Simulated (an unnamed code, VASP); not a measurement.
## Two plane-wave programs on Si4Ni2Cl

INCAR

```
  PREC = Accurate
  ENCUT = 520
  EDIFF = 1E-6
  ISMEAR = 0
  SIGMA = 0.1
  LREAL = False
  LASPH = True
  NELM = 60
  ALGO = Fast
  ISIF = 2
  LWAVE = False
  LCHARG = False
  LDIPOL = True
  IDIPOL = 3
  DIPOL = 0.5 0.5 0.322
  GGA = PE
  IVDW = 12
  NBANDS = 30
```

The input KPOINTS:

```
regular mesh
0
Gamma
  9 9 1
```

POSCAR

```
Si4Ni2Cl
1.0
    3.8050033461      0.0000000000      0.0000000000
   -1.9025016731      3.2952295592      0.0000000000
    0.0000000000      0.0000000000     21.9577178808
Si Ni Cl
4 2 1
Direct
    0.0000000000      0.0000000000      0.1821682937
    0.3333333333      0.6666666667      0.2529127180
    0.6666666667      0.3333333333      0.3239192411
    0.0000000000      0.0000000000      0.3897362161
    0.6666666667      0.3333333333      0.2175405058
    0.3333333333      0.6666666667      0.3579573807
    0.1666666667      0.3333333333      0.5309166437
```

Input for the unnamed code:

```yaml
crystal:
  lattice:
    - [3.80500335, 0.0, 0.0]
    - [-1.902501675, 3.2952295626, 0.0]
    - [0.0, 0.0, 21.957717938]
  atoms:
    - { symbol: Si, position: [0.0, 0.0, 0.1821682932] }
    - { symbol: Ni, position: [0.6666666667, 0.3333333333, 0.2175405053] }
    - { symbol: Si, position: [0.3333333333, 0.6666666667, 0.2529127174] }
    - { symbol: Si, position: [0.6666666667, 0.3333333333, 0.3239192436] }
    - { symbol: Ni, position: [0.3333333333, 0.6666666667, 0.3579573843] }
    - { symbol: Si, position: [0.0, 0.0, 0.3897362177] }
    - { symbol: Cl, position: [0.1666666667, 0.3333333333, 0.5309166449] }
basis:
  ecutwfc: 420
kpoints:
  mp_grid: { grid: [9, 9, 1] }
hamiltonian:
  xc: pbe
  pseudopotentials: { kind: paw, paw: { folder: soft_1 } }
  dispersion: d3bj
scf:
  occupations: { method: gaussian, width: 0.1 }
output:
  forces: true
  eigenvalues: true
efield:
  axis: 3
  dipole_correction: true
  ramp_width: 0.04
```

Alike in both runs: task single point; functional PBE; dispersion D3(BJ); k mesh 9 × 9 × 1; occupations gaussian, width 0.1 eV; no spin polarisation.

|  | VASP | unnamed code |
| --- | --- | --- |
| version | VASP 6.6.1 | unnamed code |
| potentials or method | VASP PAW PBE potentials, release 64 (Si, Ni, Cl) | scalar-relativistic, plane waves, PAW |
| plane-wave cutoff (eV) | 520 | 420 |
| valence electrons in the cell | 43 | 59 |

```csv
,VASP,unnamed code,unnamed code less VASP
gap on the k mesh at the Fermi level (eV),none,none,-
rms of the force components (eV/Å),0.427,0.427,+0.0004
```

A gap of «none» marks a metal or a gap that the smearing closes. VASP's potentials hold 43 valence electrons a cell and the unnamed code's 59, so a difference there can come from the potentials and not from the codes.

Run times:

- unnamed code: 33 s of wall time on 1 thread of an Arm Neoverse V1, started by `dft run input.yaml --threads 1 --pin off --max-ram 3072MiB --backend cpu --events-out ev --progress --plain --runs-dir out`.

Each run was timed once on a shared host, so it is rough. A time includes anything else that the run computed. The unnamed code was a development build.
